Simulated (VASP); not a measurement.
# CdI2 (P-3m1) in VASP: further runs

Runs on CdI2. Level: r2SCAN. Tasks: relaxation of cell and atoms.

Program: VASP 6.6.1. These are calculated values, not measurements. Logs are shortened: lines on timing, memory, paths and dates and some standing lists are left out, and cuts for length are marked.

## (1) The cell of the first run

Symmetry: P-3m1, No. 164, trigonal system. The conventional cell has a = 4.291 Å, b = 4.291 Å, c = 7.304 Å, α = 90.00°, β = 90.00°, γ = 120.00°. Within 4.0 Å of Cd (site symmetry -3m) lie 6 I at 3.02 Å. Within 4.0 Å of I (site symmetry 3m) lie 3 Cd at 3.02 Å.

## (2) Relaxation of cell and atoms, r2SCAN

Contents of POSCAR:

```
CdI2
1.0
    4.2910112908      0.0000000000      0.0000000000
   -2.1455056454      3.7161247857      0.0000000000
    0.0000000000      0.0000000000      7.3035834400
Cd I
1 2
Direct
    0.0000000000      0.0000000000      0.0000000000
    0.3333333300      0.6666666700      0.2357908500
    0.6666666700      0.3333333300      0.7642091500
```

Contents of INCAR.step1:

```
SYSTEM = CdI2
PREC = Accurate
ENCUT = 550
ISMEAR = 0
SIGMA = 0.02
LREAL = .FALSE.
LASPH = .TRUE.
NELM = 120
GGA = PE
ALGO = Normal
EDIFF = 1E-5
LWAVE = .TRUE.
LCHARG = .FALSE.
GGA_COMPAT = .FALSE.
IBRION = 2
ISIF = 3
EDIFFG = -0.005
NELMIN = 4
NSW = 100
```

Contents of INCAR.step2:

```
SYSTEM = CdI2
PREC = Accurate
ENCUT = 550
EDIFF = 1E-7
ISMEAR = 0
SIGMA = 0.02
LREAL = .FALSE.
LASPH = .TRUE.
NELM = 120
ALGO = Normal
ISIF = 3
LWAVE = .FALSE.
LCHARG = .FALSE.
METAGGA = R2SCAN
LMIXTAU = .TRUE.
IBRION = 2
NSW = 100
EDIFFG = -0.005
ISTART = 1
GGA_COMPAT = .FALSE.
NELMIN = 4
```

Contents of KPOINTS:

```
Automatic mesh
0
G
  6 6 4
  0 0 0
```

Potentials or basis: VASP PAW PBE potentials, release 64 (Cd, I).

Command:

```
cat potpaw_PBE.64/Cd/POTCAR potpaw_PBE.64/I/POTCAR > POTCAR
cp INCAR.step1 INCAR
mpirun -np 1 vasp_std > vasp.out
cp INCAR.step2 INCAR
mpirun -np 1 vasp_std > vasp.out
```

OUTCAR:

```text
SYSTEM = CdI2
   PREC = Accurate
   ENCUT = 550
   EDIFF = 1E-7
   ISMEAR = 0
   LREAL = .FALSE.
   LASPH = .TRUE.
   NELM = 120
   ISIF = 3
   METAGGA = R2SCAN
   IBRION = 2
   NSW = 100
   EDIFFG = -0.005
   ISTART = 1
   NELMIN = 4

 ion  position               nearest neighbor table
   1  0.000  0.000  0.000-   2 3.02   3 3.02   2 3.02   3 3.02   3 3.02   2 3.02
   2  0.333  0.667  0.236-   1 3.02   1 3.02   1 3.02
   3  0.667  0.333  0.764-   1 3.02   1 3.02   1 3.02

  LATTYP: Found a hexagonal cell.
 ALAT       =     4.2910112908
 C/A-ratio  =     1.7020657708

  Lattice vectors:

 A1 = (   4.2910112908,   0.0000000000,   0.0000000000)
 A2 = (  -2.1455056454,   3.7161247857,   0.0000000000)
 A3 = (   0.0000000000,   0.0000000000,   7.3035834400)

Analysis of symmetry for initial positions (statically):
=====================================================================
 Subroutine PRICEL returns:
 Original cell was already a primitive cell.

 Routine SETGRP: Setting up the symmetry group for a
 hexagonal supercell.

 Subroutine GETGRP returns: Found 12 space group operations
 (whereof 12 operations were pure point group operations)
 out of a pool of 24 trial point group operations.

The static configuration has the point symmetry D_3d.

Analysis of symmetry for dynamics (positions and initial velocities):
=====================================================================
 Subroutine PRICEL returns:
 Original cell was already a primitive cell.

 Routine SETGRP: Setting up the symmetry group for a
 hexagonal supercell.

 Subroutine GETGRP returns: Found 12 space group operations
 (whereof 12 operations were pure point group operations)
 out of a pool of 24 trial point group operations.

The dynamic configuration has the point symmetry D_3d.

 Subroutine INISYM returns: Found 12 space group operations
 (whereof 12 operations are pure point group operations),
 and found     1 'primitive' translations

----------------------------------------------------------------------------------------

                                     Primitive cell

  volume of cell :     116.4625

  direct lattice vectors                    reciprocal lattice vectors
     4.291011291  0.000000000  0.000000000     0.233045297  0.134548765  0.000000000
    -2.145505645  3.716124786  0.000000000     0.000000000  0.269097530  0.000000000
     0.000000000  0.000000000  7.303583440     0.000000000  0.000000000  0.136919090
[... 74 lines left out ...]
   NGXF,Y,Z  is equivalent  to a cutoff of  27.89, 27.89, 25.49 a.u.
 SYSTEM =  CdI2
   PREC   = accura    normal or accurate (medium, high low for compatibility)
   ISTART =      1    job   : 0-new  1-cont  2-samecut
   ICHARG =      0    charge: 1-file 2-atom 10-const
   ISPIN  =      1    spin polarized calculation?
   LNONCOLLINEAR =      F non collinear calculations
   LSORBIT =      F    spin-orbit coupling
   LASPH  =      T    aspherical Exc in radial PAW
   ENCUT  =  550.0 eV  40.42 Ry    6.36 a.u.   8.21  8.21 13.97*2*pi/ulx,y,z
   NELM   =    120;   NELMIN=  4; NELMDL=  0     # of ELM steps
   EDIFF  = 0.1E-06   stopping-criterion for ELM
   LREAL  =      F    real-space projection
   EDIFFG = -.5E-02   stopping-criterion for IOM
   NSW    =    100    number of steps for IOM
   IBRION =      2    ionic relax: 0-MD 1-quasi-New 2-CG
   NFREE  =      1    steps in history (QN), initial steepest desc. (CG)
   ISIF   =      3    stress and relaxation
   ISYM   =      2    0-nonsym 1-usesym 2-fastsym
   POTIM  = 0.5000    time-step for ionic-motion
   TEBEG  =    0.0;   TEEND  =   0.0 temperature during run
   PSTRESS=    0.0 pullay stress
   NELECT =      26.0000    total number of electrons
   NUPDOWN=      -1.0000    fix difference up-down
   EMIN   =  10.00;   EMAX   =-10.00  energy-range for DOS
   EFERMI =   0.00;   METHOD = LEGACY
   ISMEAR =     0;   SIGMA  =   0.02  broadening in eV -4-tet -1-fermi 0-gaus
   EFERMI_NEDOS =   21; number of points for ismear=-14 and -15
   IALGO  =     38    algorithm
   IMIX   =      4    mixing-type and parameters
     AMIX     =   0.40;   BMIX     =  1.00
     AMIX_MAG =   1.60;   BMIX_MAG =  1.00
  volume/ion in A,a.u.               =      38.82       261.98
  Fermi-wavevector in a.u.,A,eV,Ry     =   0.993125  1.876734 13.419392  0.986298
  Thomas-Fermi vector in A             =   2.124985
   LORBIT       =      0    0 simple, 1 ext, 2 COOP (PROOUT), +10 PAW based schemes
   METAGGA = R2SCAN    functional components
   LHFCALC =     F    Hartree Fock is set to
   AEXX    =    0.0000 exact exchange contribution
   IVDW    =     0    specifies the selected vdW correction
   LEPSILON=     F    determine dielectric tensor
   LRPA    =     F    only Hartree local field effects (RPA)
 conjugate gradient relaxation of ions
 non-spin polarized calculation
 Gauss-broadening in eV      SIGMA  =   0.02
  energy-cutoff  :      550.00
  volume of cell :      116.46
 maximum number of plane-waves:      3430
 NGX is ok and might be reduce to    36

--------------------------------------- Ionic step        1  -------------------------------------------

 number of electron      26.0000000 magnetization

 Free energy of the ion-electron system (eV)
  ---------------------------------------------------
  ext. energy  EPLUGINS =         0.00000000
  ---------------------------------------------------
  free energy    TOTEN  =       -71.37238728 eV

  energy without entropy =      -71.37238728  energy(sigma->0) =      -71.37238728

------------------------ aborting loop because EDIFF is reached ----------------------------------------

  FORCE on cell =-STRESS in cart. coord.  units (eV):
  Direction    XX          YY          ZZ          XY          YZ          ZX
  --------------------------------------------------------------------------------------
  -------------------------------------------------------------------------------------
  Total       -0.0346715     -0.0346715     -0.1321274     -0.0000000      0.0000000     -0.0000000
  in kB       -0.4769765     -0.4769765     -1.8176806     -0.0000000      0.0000000     -0.0000000
  external PRESSURE =      -0.9238778 kB  Pullay stress =       0.0000000 kB
[... 283 lines left out ...]
--------------------------------------- Ionic step        9  -------------------------------------------

 number of electron      25.9999992 magnetization

 Free energy of the ion-electron system (eV)
  ---------------------------------------------------
  ext. energy  EPLUGINS =         0.00000000
  ---------------------------------------------------
  free energy    TOTEN  =       -71.37324003 eV

  energy without entropy =      -71.37324003  energy(sigma->0) =      -71.37324003

 E-fermi :   1.2152     XC(G=0):  -8.6476

 val. band max:        1.0915680585   @ k =   0.1667   0.0000   0.2500
 cond. band min:       3.9238014788   @ k =   0.5000   0.0000   0.5000
 fundamental gap:      2.8322334203
 Fermi energy:         1.2152136786

 k-point     1 :       0.0000    0.0000    0.0000
  band No.  band energies     occupation
      1     -11.1700      2.00000
      2     -10.5400      2.00000
      3      -6.6777      2.00000
      4      -6.6777      2.00000
      5      -6.5528      2.00000
      6      -6.4849      2.00000
[... 499 lines left out ...]
  FREE ENERGIE OF THE ION-ELECTRON SYSTEM (eV)
  ---------------------------------------------------
  free  energy   TOTEN  =       -71.3732400332 eV

  energy  without entropy=      -71.3732400332  energy(sigma->0) =      -71.37324003

 reached required accuracy - stopping structural energy minimisation
```

OSZICAR.step1:

```text
N       E                     dE             d eps       ncg     rms          rms(c)
DAV:   1     0.167164349506E+03    0.16716E+03   -0.11755E+04   816   0.135E+03
DAV:   2     0.377347195342E+01   -0.16339E+03   -0.16072E+03   997   0.279E+02
DAV:   3    -0.573438874117E+01   -0.95079E+01   -0.94927E+01   976   0.685E+01
[... 188 lines left out ...]
DAV:   2    -0.555209487883E+01    0.12957E-01   -0.42302E-02   824   0.229E+00    0.325E-01
DAV:   3    -0.554924344135E+01    0.28514E-02   -0.50730E-03   961   0.553E-01    0.242E-01
DAV:   4    -0.554844304041E+01    0.80040E-03   -0.16276E-03   901   0.257E-01    0.717E-02
DAV:   5    -0.554842657178E+01    0.16469E-04   -0.13103E-04   993   0.968E-02    0.522E-02
DAV:   6    -0.554843332384E+01   -0.67521E-05   -0.30927E-05   648   0.417E-02
  25 F= -.55484333E+01 E0= -.55484333E+01  d E =-.488631E-03
```

It took 55 min on 1 thread of Oxide Virtual Turin-like, shared host; peak memory 0.28 GiB.

Results:

```
Free energy                           : -71.3732 eV
Relaxed volume                        : 38.11 Å³/atom
Relaxed cell                          : a = 4.293 Å, b = 4.293 Å, c = 7.165 Å, α = 90.00°, β = 90.00°, γ = 120.00°
Space group after relaxing (to 0.1 Å) : P-3m1 (No. 164)
Energy gained by relaxing             : 0.3 meV/atom
Ionic steps                           : 9
Pressure after relaxing               : 0.0 GPa
Band gap on the k mesh                : 2.83 eV (least direct gap 3.11 eV)
```

Forces in eV/Å, atoms in the order of the input:
```
Cd   0.000  0.000  0.000
I    0.000  0.000 -0.002
I    0.000  0.000  0.002
```

Step by step:
| step | energy change (eV) | largest force (eV/Å) | pressure (GPa) | volume (Å³) |
| --- | --- | --- | --- | --- |
| 1 | 0.0000 | 0.0098 | -0.09 | 116.46 |
| 2 | -0.0002 | 0.0158 | 0.01 | 116.09 |
| 3 | -0.0002 | 0.0180 | 0.02 | 116.05 |
| 4 | -0.0003 | 0.0190 | 0.01 | 116.04 |
| 5 | -0.0004 | 0.0219 | -0.02 | 115.99 |
| 6 | -0.0004 | 0.0225 | -0.02 | 115.98 |
| 7 | -0.0005 | 0.0198 | -0.02 | 115.81 |
| 8 | -0.0008 | 0.0126 | -0.01 | 115.32 |
| 9 | -0.0009 | 0.0024 | 0.01 | 114.33 |

Final structure:
```yaml
crystal:
  lattice:
    - [4.29263, 0.00000, 0.00000]
    - [-2.14631, 3.71752, 0.00000]
    - [0.00000, 0.00000, 7.16473]
  atoms:
    - { symbol: Cd, position: [0.00000, 0.00000, 0.00000] }
    - { symbol: I, position: [0.33333, 0.66667, 0.23965] }
    - { symbol: I, position: [0.66667, 0.33333, 0.76035] }
```

Caveat: the PAW data sets were made with another functional, which shifts forces and pressure a little; spin-orbit coupling is left out, which moves the levels of the heavy elements.

## (3) Relaxation of cell and atoms, r2SCAN, target pressure 10 GPa, at which the enthalpy is minimised

This run uses another cell than the first one, of 29.03 Å³/atom.

Contents of POSCAR:

```
CdI2
1.0
    3.9972708227      0.0000000000      0.0000000000
   -1.9986354114      3.4617380782      0.0000000000
    0.0000000000      0.0000000000      6.2945855340
Cd I
1 2
Direct
    0.0000000000      0.0000000000      0.0000000000
    0.3333333333      0.6666666667      0.2668900398
    0.6666666667      0.3333333333      0.7331099602
```

Contents of INCAR.step1:

```
  ALGO = Normal
  EDIFF = 1E-5
  EDIFFG = -0.005
  ENCUT = 550
  GGA = PE
  GGA_COMPAT = F
  IBRION = 2
  ISIF = 3
  ISMEAR = 0
  LASPH = T
  LCHARG = F
  LREAL = F
  LWAVE = T
  NELM = 120
  NELMIN = 4
  NSW = 100
  PREC = Accurate
  SIGMA = 0.02
```

Contents of INCAR.step2:

```
  ALGO = Normal
  EDIFF = 1E-7
  EDIFFG = -0.008
  ENCUT = 550
  GGA_COMPAT = F
  IBRION = 2
  ISIF = 3
  ISMEAR = 0
  ISTART = 1
  LASPH = T
  LCHARG = F
  LMIXTAU = T
  LREAL = F
  LWAVE = F
  METAGGA = R2SCAN
  NELM = 120
  NELMIN = 4
  NSW = 70
  PREC = Accurate
  PSTRESS = 100.0
  SIGMA = 0.02
```

Contents of KPOINTS:

```
k-points
0
Gamma
  9 9 4
```

Potentials or basis: VASP PAW PBE potentials, release 64 (Cd, I).

Command:

```
cat potpaw_PBE.64/Cd/POTCAR potpaw_PBE.64/I/POTCAR > POTCAR
cp INCAR.step1 INCAR
mpirun -np 1 vasp_std > vasp.out
cp INCAR.step2 INCAR
mpirun -np 1 vasp_std > vasp.out
```

Run time: 56 min. Hardware: 1 thread of Oxide Virtual Turin-like, shared host; peak memory 0.26 GiB.

The run converged. Its results:

| Quantity | Value |
| --- | --- |
| Free energy | -70.7732 eV |
| Relaxed volume | 28.84 Å³/atom |
| Relaxed cell | a = 3.985 Å, b = 3.985 Å, c = 6.291 Å, α = 90.00°, β = 90.00°, γ = 120.00° |
| Space group after relaxing (to 0.1 Å) | P-3m1 (No. 164) |
| Energy change on relaxing (the run minimises the enthalpy) | +2.2 meV/atom |
| Ionic steps | 7 |
| Pressure after relaxing | 10.0 GPa |
| Largest force after relaxing | 0.007 eV/Å |
| Band gap on the k mesh | 2.32 eV (least direct gap 3.20 eV) |

Forces in eV/Å, atoms in the order of the input:
```
Cd   0.000  0.000  0.000
I    0.000  0.000  0.007
I    0.000  0.000 -0.007
```

Step by step:
| step | energy change (eV) | largest force (eV/Å) | pressure (GPa) | volume (Å³) |
| --- | --- | --- | --- | --- |
| 1 | 0.0000 | 0.5589 | 10.81 | 87.10 |
| 2 | -0.1301 | 0.1333 | 8.48 | 88.96 |
| 3 | -0.1055 | 0.2228 | 8.97 | 88.55 |
| 4 | -0.0319 | 0.0805 | 9.65 | 87.16 |
| 5 | 0.0095 | 0.0035 | 10.02 | 86.46 |
| 6 | 0.0070 | 0.0081 | 9.99 | 86.51 |
| 7 | 0.0067 | 0.0072 | 9.99 | 86.51 |

Final structure:
```xyz
3
Lattice="3.9847 0.0000 0.0000 -1.9924 3.4509 0.0000 0.0000 0.0000 6.2913" Properties=species:S:1:pos:R:3 pbc="T T T"
Cd    0.0000    0.0000    6.2913
I     0.0000    2.3006    1.7348
I     1.9924    1.1503    4.5565
```

Levels at points of the mesh, in eV from the valence-band top:
| k point | band 9 | band 10 | band 11 | band 12 | band 13 | band 14 | band 15 | band 16 | band 17 |
| --- | --- | --- | --- | --- | --- | --- | --- | --- | --- |
| (0.00, 0.00, 0.00) | -0.48 | -0.48 | -0.44 | -0.44 | -0.18 | 3.46 | 4.88 | 7.00 | 7.00 |
| (0.00, 0.00, 0.50) | -2.98 | -0.84 | -0.84 | -0.01 | -0.01 | 5.09 | 5.18 | 6.56 | 6.56 |

Caveat: the cell is relaxed towards a set pressure, so the run minimises the enthalpy, not the energy; the PAW data sets were made with another functional, which shifts forces and pressure a little; spin-orbit coupling is left out, which moves the levels of the heavy elements. A k mesh can miss the band edges.
